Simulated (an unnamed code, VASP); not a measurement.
Nb in VASP and in the unnamed code

```
CELL_PARAMETERS angstrom
1.66957 -2.31257 0.00000
1.66957 2.31257 0.00000
-1.47068 0.00000 2.34443
ATOMIC_POSITIONS crystal
Nb 0.50000 0.50000 0.50000
```

Alike in both runs: task relaxation of cell and atoms; functional PBE; k mesh 8 × 8 × 8; occupations gaussian, width 0.1 eV; no spin polarisation.

```csv
,VASP,unnamed code
version,VASP 6.6.1,unnamed code
potentials or method,"VASP PAW PBE potentials, release 64 (Nb_sv)","scalar-relativistic, plane waves, PAW"
plane-wave cutoff (eV),600,420
valence electrons in the cell,13,13
```

```tsv
	VASP	unnamed code	unnamed code less VASP
gap on the k mesh at the Fermi level, each at its own relaxed structure (eV)	none	none	-
relaxed volume (Å³/atom)	18.14	18.18	+0.045
relaxed length of the cell vector where the two differ most in proportion (Å)	2.864	2.871	+0.0074
```

A gap of «none» marks a metal or a gap that the smearing closes.
